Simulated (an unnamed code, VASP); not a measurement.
## ZnSe: VASP beside the unnamed code

```
Zn Se
1.0
     2.56899   -2.61501    0.00000
     2.56899    2.61501    0.00000
     0.00000    0.00000    3.33121
Zn Se
1 1
Direct
  0.00000 0.00000 0.00000
  0.50000 0.50000 0.00000
```

Alike in both runs: task relaxation of cell and atoms; functional PBE; k mesh 16 × 16 × 16; occupations gaussian, width 0.1 eV; no spin polarisation.

```csv
,VASP,unnamed code
version,VASP 6.6.1,unnamed code
potentials or method,"VASP PAW PBE potentials, release 64 (Zn, Se), cutoff 600 eV","scalar-relativistic, plane waves, PAW"
valence electrons in the cell,18,28
```

|  | VASP | unnamed code | unnamed code less VASP |
| --- | --- | --- | --- |
| gap on the k mesh at the Fermi level, each at its own relaxed structure (eV) | none | none | - |
| relaxed volume (Å³/atom) | 32.11 | 35.94 | +3.822 |
| relaxed length of the cell vector where the two differ most in proportion (Å) | 5.022 | 5.628 | +0.6063 |

A gap of «none» marks a metal or a gap that the smearing closes. One of these differences is far larger than is usual between the two programs; its cause wasn't traced. VASP's potentials hold 18 valence electrons a cell and the unnamed code's 28, so a difference there can come from the potentials and not from the codes.

Noted on VASP's run: the volume moved by over 15 %.

How long it took:

|  | VASP | unnamed code |
| --- | --- | --- |
| wall time | not given | 16 min |
| run on | 1 core | 1 thread |
| processor | Intel Xeon 6975P-C (Granite Rapids) | Arm Neoverse V1 |
| launch command | `mpirun -np 1 vasp_std > vasp.out` | `dft run input.yaml --threads 1 --pin off --max-ram 2560MiB --backend cpu --events-out ev --progress --plain --runs-dir out` |

Each time is that of a single run on a shared host, so it is rough. The unnamed code's time covers its whole relaxation, of 26 steps. The unnamed code was a development build.
